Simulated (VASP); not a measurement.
# CsNdBr4 (F-43m) in VASP: notebook

The runs below take CsNdBr4 through relaxation of cell and atoms, with PBE.

Program: VASP 6.6.1. These are calculated values, not measurements. Logs are shortened: lines on timing, memory, paths and dates and some standing lists are left out, and cuts for length are marked.

## 1. The cell of the first run

It takes space group F-43m (No. 216, cubic). Conventional cell: a = 11.532 Å, b = 11.532 Å, c = 11.532 Å, α = 90.00°, β = 90.00°, γ = 90.00°. Within 3.6 Å of Nd (site symmetry -43m) lie 4 Br at 2.73 Å. Br (site symmetry 3m) has 1 Nd at 2.73 Å and 3 Br at 3.70 Å within 3.8 Å.

The cell was built from a structure type or drawn by symmetry, and may not be a known phase.

## 2. Relaxation of cell and atoms, PBE

Input file INCAR:

```
PREC = Accurate
ENCUT = 600
EDIFF = 1E-7
ISMEAR = 0
SIGMA = 0.02
LREAL = F
LASPH = T
NELM = 200
ALGO = Normal
ISIF = 3
LWAVE = F
LCHARG = F
GGA = PE
IBRION = 2
NSW = 100
EDIFFG = -0.01
GGA_COMPAT = F
NELMIN = 4
LMAXMIX = 6
```

Input file KPOINTS:

```
regular mesh
0
Gamma
  4 4 4
```

Input file POSCAR:

```
CsNdBr4
1.0
    0.0000000000      5.7661127731      5.7661127731
    5.7661127731      0.0000000000      5.7661127731
    5.7661127731      5.7661127731      0.0000000000
Cs Nd Br
1 1 4
Direct
    0.7500000000      0.7500000000      0.7500000000
    0.2500000000      0.2500000000      0.2500000000
    0.1134996417      0.6595010750      0.1134996417
    0.1134996417      0.1134996417      0.1134996417
    0.6595010750      0.1134996417      0.1134996417
    0.1134996417      0.1134996417      0.6595010750
```

Potentials or basis: VASP PAW PBE potentials, release 64 (Cs_sv, Nd, Br).

On the command line:

```bash
cat potpaw_PBE.64/Cs_sv/POTCAR potpaw_PBE.64/Nd/POTCAR potpaw_PBE.64/Br/POTCAR > POTCAR
mpirun -np 1 vasp_std > vasp.out
```

OUTCAR:

```text
PREC = Accurate
   ENCUT = 600
   EDIFF = 1E-7
   ISMEAR = 0
   LREAL = F
   LASPH = T
   NELM = 200
   ISIF = 3
   GGA = PE
   IBRION = 2
   NSW = 100
   EDIFFG = -0.01
   NELMIN = 4

 ion  position               nearest neighbor table
   1  0.750  0.750  0.750-
   2  0.250  0.250  0.250-   4 2.73   3 2.73   5 2.73   6 2.73
   3  0.113  0.660  0.113-   2 2.73
   4  0.113  0.113  0.113-   2 2.73
   5  0.660  0.113  0.113-   2 2.73
   6  0.113  0.113  0.660-   2 2.73

  LATTYP: Found a face centered cubic cell.
 ALAT       =    11.5322255462

  Lattice vectors:

 A1 = (   0.0000000000,   5.7661127731,   5.7661127731)
 A2 = (   5.7661127731,   0.0000000000,   5.7661127731)
 A3 = (   5.7661127731,   5.7661127731,   0.0000000000)

Analysis of symmetry for initial positions (statically):
=====================================================================
 Subroutine PRICEL returns:
 Original cell was already a primitive cell.

 Routine SETGRP: Setting up the symmetry group for a
 face centered cubic supercell.

 Subroutine GETGRP returns: Found 24 space group operations
 (whereof 24 operations were pure point group operations)
 out of a pool of 48 trial point group operations.

The static configuration has the point symmetry T_d .

Analysis of symmetry for dynamics (positions and initial velocities):
=====================================================================
 Subroutine PRICEL returns:
 Original cell was already a primitive cell.

 Routine SETGRP: Setting up the symmetry group for a
 face centered cubic supercell.

 Subroutine GETGRP returns: Found 24 space group operations
 (whereof 24 operations were pure point group operations)
 out of a pool of 48 trial point group operations.

The dynamic configuration has the point symmetry T_d .

 Subroutine INISYM returns: Found 24 space group operations
 (whereof 24 operations are pure point group operations),
 and found     1 'primitive' translations

----------------------------------------------------------------------------------------

                                     Primitive cell

  volume of cell :     383.4241

  direct lattice vectors                    reciprocal lattice vectors
     0.000000000  5.766112773  5.766112773    -0.086713531  0.086713531  0.086713531
     5.766112773  0.000000000  5.766112773     0.086713531 -0.086713531  0.086713531
     5.766112773  5.766112773  0.000000000     0.086713531  0.086713531 -0.086713531

  length of vectors
     8.154514886  8.154514886  8.154514886     0.150192242  0.150192242  0.150192242

  position of ions in fractional coordinates (direct lattice)
     0.750000000  0.750000000  0.750000000
     0.250000000  0.250000000  0.250000000
     0.113499642  0.659501075  0.113499642
     0.113499642  0.113499642  0.113499642
     0.659501075  0.113499642  0.113499642
     0.113499642  0.113499642  0.659501075

  ion indices of the primitive-cell ions
   primitive index   ion index
                 1           1
                 2           2
                 3           3
                 4           4
                 5           5
                 6           6

----------------------------------------------------------------------------------------

 KPOINTS: regular mesh

Automatic generation of k-mesh.
 Grid dimensions read from file:
 generate k-points for:    4    4    4

 Generating k-lattice:

  Cartesian coordinates                     Fractional coordinates (reciprocal lattice)
    -0.021678383  0.021678383  0.021678383     0.250000000  0.000000000  0.000000000
     0.021678383 -0.021678383  0.021678383     0.000000000  0.250000000  0.000000000
     0.021678383  0.021678383 -0.021678383     0.000000000  0.000000000  0.250000000

  Length of vectors
     0.037548060  0.037548060  0.037548060

  Shift w.r.t. Gamma in fractional coordinates (k-lattice)
     0.000000000  0.000000000  0.000000000

 Subroutine IBZKPT returns following result:
 ===========================================

 Found      8 irreducible k-points:

 Following reciprocal coordinates:
            Coordinates               Weight
  0.000000  0.000000  0.000000      1.000000
  0.250000  0.000000  0.000000      8.000000
  0.500000  0.000000  0.000000      4.000000
  0.250000  0.250000  0.000000      6.000000
  0.500000  0.250000  0.000000     24.000000
 -0.250000  0.250000  0.000000     12.000000
  0.500000  0.500000  0.000000      3.000000
 -0.250000  0.500000  0.250000      6.000000
   k-points           NKPTS =      8   k-points in BZ     NKDIM =      8   number of bands    NBANDS=     30
   number of dos      NEDOS =    301   number of ions     NIONS =      6
   total plane-waves  NPLWV = 343000
   dimension x,y,z NGX =    70 NGY =   70 NGZ =   70
   dimension x,y,z NGXF=   140 NGYF=  140 NGZF=  140
   ions per type =               1   1   4
   NGX,Y,Z   is equivalent  to a cutoff of  14.27, 14.27, 14.27 a.u.
   NGXF,Y,Z  is equivalent  to a cutoff of  28.54, 28.54, 28.54 a.u.
 SYSTEM =  unknown system
   PREC   = accura    normal or accurate (medium, high low for compatibility)
   ISTART =      0    job   : 0-new  1-cont  2-samecut
   ICHARG =      2    charge: 1-file 2-atom 10-const
   ISPIN  =      1    spin polarized calculation?
   LNONCOLLINEAR =      F non collinear calculations
   LSORBIT =      F    spin-orbit coupling
   LASPH  =      T    aspherical Exc in radial PAW
   ENCUT  =  600.0 eV  44.10 Ry    6.64 a.u.  16.29 16.29 16.29*2*pi/ulx,y,z
   NELM   =    200;   NELMIN=  4; NELMDL= -5     # of ELM steps
   EDIFF  = 0.1E-06   stopping-criterion for ELM
   LREAL  =      F    real-space projection
   EDIFFG = -.1E-01   stopping-criterion for IOM
   NSW    =    100    number of steps for IOM
   IBRION =      2    ionic relax: 0-MD 1-quasi-New 2-CG
   NFREE  =      1    steps in history (QN), initial steepest desc. (CG)
   ISIF   =      3    stress and relaxation
   ISYM   =      2    0-nonsym 1-usesym 2-fastsym
   POTIM  = 0.5000    time-step for ionic-motion
   TEBEG  =    0.0;   TEEND  =   0.0 temperature during run
   PSTRESS=    0.0 pullay stress
   NELECT =      51.0000    total number of electrons
   NUPDOWN=      -1.0000    fix difference up-down
   EMIN   =  10.00;   EMAX   =-10.00  energy-range for DOS
   EFERMI =   0.00;   METHOD = LEGACY
   ISMEAR =     0;   SIGMA  =   0.02  broadening in eV -4-tet -1-fermi 0-gaus
   EFERMI_NEDOS =   21; number of points for ismear=-14 and -15
   IALGO  =     38    algorithm
   IMIX   =      4    mixing-type and parameters
     AMIX     =   0.40;   BMIX     =  1.00
     AMIX_MAG =   1.60;   BMIX_MAG =  1.00
  volume/ion in A,a.u.               =      63.90       431.25
  Fermi-wavevector in a.u.,A,eV,Ry     =   0.835677  1.579200  9.501710  0.698356
  Thomas-Fermi vector in A             =   1.949275
   LORBIT       =      0    0 simple, 1 ext, 2 COOP (PROOUT), +10 PAW based schemes
   GGA     = PE    functional components
   LHFCALC =     F    Hartree Fock is set to
   AEXX    =    0.0000 exact exchange contribution
   IVDW    =     0    specifies the selected vdW correction
   LEPSILON=     F    determine dielectric tensor
   LRPA    =     F    only Hartree local field effects (RPA)
 conjugate gradient relaxation of ions
 non-spin polarized calculation
 Gauss-broadening in eV      SIGMA  =   0.02
  energy-cutoff  :      600.00
  volume of cell :      383.42
 maximum number of plane-waves:     12848
 NGX is ok and might be reduce to    70
   NGX = 33   NGY = 33   NGZ = 33

--------------------------------------- Ionic step        1  -------------------------------------------

 number of electron      50.9999998 magnetization

 Free energy of the ion-electron system (eV)
  ---------------------------------------------------
  ext. energy  EPLUGINS =         0.00000000
  ---------------------------------------------------
  free energy    TOTEN  =       -21.62435523 eV

  energy without entropy =      -21.58785939  energy(sigma->0) =      -21.60610731

------------------------ aborting loop because EDIFF is reached ----------------------------------------

  FORCE on cell =-STRESS in cart. coord.  units (eV):
  Direction    XX          YY          ZZ          XY          YZ          ZX
  --------------------------------------------------------------------------------------
  -------------------------------------------------------------------------------------
  Total        0.1747939      0.1747939      0.1747939     -0.0000000     -0.0000000     -0.0000000
  in kB        0.7303943      0.7303943      0.7303943     -0.0000000     -0.0000000     -0.0000000
  external PRESSURE =       0.7303943 kB  Pullay stress =       0.0000000 kB
[... 101 lines left out ...]
  FREE ENERGIE OF THE ION-ELECTRON SYSTEM (eV)
  ---------------------------------------------------
  free  energy   TOTEN  =       -21.6401046924 eV

  energy  without entropy=      -21.6030864029  energy(sigma->0) =      -21.62159555

[... ionic steps 4 to 8 ...]

--------------------------------------- Ionic step        9  -------------------------------------------

 number of electron      51.0000003 magnetization

------------------------ aborting loop because EDIFF is reached ----------------------------------------

  FORCE on cell =-STRESS in cart. coord.  units (eV):
  Direction    XX          YY          ZZ          XY          YZ          ZX
  --------------------------------------------------------------------------------------
  -------------------------------------------------------------------------------------
  Total       -0.0267018     -0.0267018     -0.0267018      0.0000000     -0.0000000      0.0000000
  in kB       -0.1054300     -0.1054300     -0.1054300      0.0000000     -0.0000000      0.0000000
  external PRESSURE =      -0.1054300 kB  Pullay stress =       0.0000000 kB
[... 65 lines left out ...]
  energy  without entropy=      -21.6118342876  energy(sigma->0) =      -21.63079127

--------------------------------------- Ionic step       11  -------------------------------------------

 number of electron      51.0000003 magnetization

 Free energy of the ion-electron system (eV)
  ---------------------------------------------------
  ext. energy  EPLUGINS =         0.00000000
  ---------------------------------------------------
  free energy    TOTEN  =       -21.64981558 eV

  energy without entropy =      -21.61195957  energy(sigma->0) =      -21.63088757

 E-fermi :  -0.9149     XC(G=0):  -5.4395

 val. band max:       -0.9184225489   @ k =   0.5000   0.5000   0.0000
 cond. band min:      -0.9140081098   @ k =  -0.2500   0.5000   0.2500
 fundamental gap:      0.0044144391
 Fermi energy:        -0.9148652036

 k-point     1 :       0.0000    0.0000    0.0000
  band No.  band energies     occupation
      1     -37.9696      2.00000
      2     -23.7588      2.00000
      3     -19.4464      2.00000
      4     -19.4464      2.00000
      5     -19.4464      2.00000
      6     -15.4005      2.00000
[... 286 lines left out ...]
  FREE ENERGIE OF THE ION-ELECTRON SYSTEM (eV)
  ---------------------------------------------------
  free  energy   TOTEN  =       -21.6498155782 eV

  energy  without entropy=      -21.6119595693  energy(sigma->0) =      -21.63088757

 reached required accuracy - stopping structural energy minimisation
```

It took 22 min on 1 thread of Intel Xeon 6975P-C (Granite Rapids), shared host; peak memory 0.85 GiB.

What came out:

* Free energy: -21.6498 eV
* Relaxed volume: 67.75 Å³/atom
* Relaxed cell: a = 8.315 Å, b = 8.315 Å, c = 8.315 Å, α = 60.00°, β = 60.00°, γ = 60.00°
* Space group after relaxing (to 0.1 Å): F-43m (No. 216)
* Energy gained by relaxing: 4.2 meV/atom
* Ionic steps: 11
* Pressure after relaxing: 0.0 GPa
* Band gap on the k mesh: zero (an odd number of electrons rules out a gap without spin polarisation)

The path:
```csv
step,energy change (eV),largest force (eV/Å),pressure (GPa),volume (Å³)
1,0.0000,0.1864,0.07,383.42
2,-0.0066,0.1252,0.12,385.04
3,-0.0157,0.0593,0.25,389.93
4,-0.0204,0.0291,0.16,394.09
5,-0.0245,0.0227,0.02,401.31
6,-0.0249,0.0405,-0.02,403.83
7,-0.0249,0.0429,-0.03,404.22
8,-0.0252,0.0284,-0.02,405.01
9,-0.0254,0.0138,-0.01,405.78
10,-0.0254,0.0153,0.01,407.31
11,-0.0255,0.0002,0.00,406.51
```

Final structure:
```
Cs Nd Br
1.0
     0.00000    5.87958    5.87958
     5.87958    0.00000    5.87958
     5.87958    5.87958    0.00000
Cs Nd Br
1 1 4
Direct
  0.75000 0.75000 0.75000
  0.25000 0.25000 0.25000
  0.11648 0.65056 0.11648
  0.11648 0.11648 0.11648
  0.65056 0.11648 0.11648
  0.11648 0.11648 0.65056
```

Levels at points of the mesh, in eV from the Fermi level:
```
           k point  band 22  band 23  band 24  band 25  band 26  band 27  band 28  band 29
(0.00, 0.00, 0.00)    -2.01    -2.01    -2.01    -0.02     0.01     0.01     0.01     0.23
(0.50, 0.00, 0.00)    -2.21    -2.21    -2.01    -0.01     0.00     0.01     0.01     0.20
(0.50, 0.50, 0.00)    -2.19    -2.09    -2.09     0.00     0.00     0.01     0.01     0.20
```

Caveat: spin-orbit coupling is left out, which moves the levels of the heavy elements; an odd number of electrons without spin polarisation forces a metal; a magnetic or distorted state may lie lower; the run has no spin polarisation; semilocal functionals describe open f shells poorly, which spoils levels, moments and volumes.

[end of part 1 of 2]
